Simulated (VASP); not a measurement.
Wanted: the native input for a VASP 6.6.1 run.

| Property | Result |
| --- | --- |
| Task | relaxation of the atoms |
| Functional | PBE |
| Potentials or basis | VASP PAW PBE potentials, release 64 (Ge_d) |
| Cutoff | 520 eV |
| k mesh | 7 × 7 × 1 |
| Occupations | gaussian, width 0.1 eV |
| Spin | no spin polarisation |
| Dipole correction | yes |
| Atoms held fixed (from 0) | [0, 1, 2, 3] |
| Further INCAR settings | ALGO = Normal; EDIFF = 1e-06; IBRION = 2; EDIFFG = -0.04; NSW = 60 |

The structure of Ge lies in POSCAR:

```
Ge
1.0
    4.0004849000      0.0000000000      0.0000000000
    0.0000000000      4.0004849000      0.0000000000
    0.0000000000      0.0000000000     26.9006949861
Ge
8
Selective dynamics
Direct
    0.0000000000      0.5000000000      0.3159769666  F F F
    0.0000000000      0.0000000000      0.3685549761  F F F
    0.5000000000      0.0000000000      0.4211329857  F F F
    0.5000000000      0.5000000000      0.4737109952  F F F
    0.0000000000      0.5000000000      0.5262890048  T T T
    0.0000000000      0.0000000000      0.5788670143  T T T
    0.5000000000      0.0000000000      0.6314450239  T T T
    0.5000000000      0.5000000000      0.6840230334  T T T
```

The input as run:

INCAR

```
SYSTEM = Ge
PREC = Accurate
ENCUT = 520
EDIFF = 1E-6
ISMEAR = 0
SIGMA = 0.1
LREAL = .FALSE.
LASPH = .TRUE.
NELM = 60
ALGO = Normal
ISIF = 2
LWAVE = .FALSE.
LCHARG = .FALSE.
LDIPOL = .TRUE.
IDIPOL = 3
DIPOL = 0.5 0.5 0.500
GGA = PE
IBRION = 2
NSW = 60
EDIFFG = -0.04
KPAR = 4
```

KPOINTS

```
regular mesh
0
G
  7 7 1
  0 0 0
```

Potentials or basis: VASP PAW PBE potentials, release 64 (Ge_d).

Command:

```bash
$ cat potpaw_PBE.64/Ge_d/POTCAR > POTCAR
$ mpirun -np 4 vasp_std > vasp.out
```

It gave:

```yaml
Energy_gained_by_relaxing: 7.8 meV/atom
Ionic_steps: 11
Band_gap_on_the_k_mesh: zero (bands 56 and 57 overlap by 0.80 eV)
```

It took 15 min on 4 MPI ranks on Intel(R) Xeon(R) 6975P-C (Granite Rapids), with other jobs on the host, peak memory 0.63 GiB a rank.
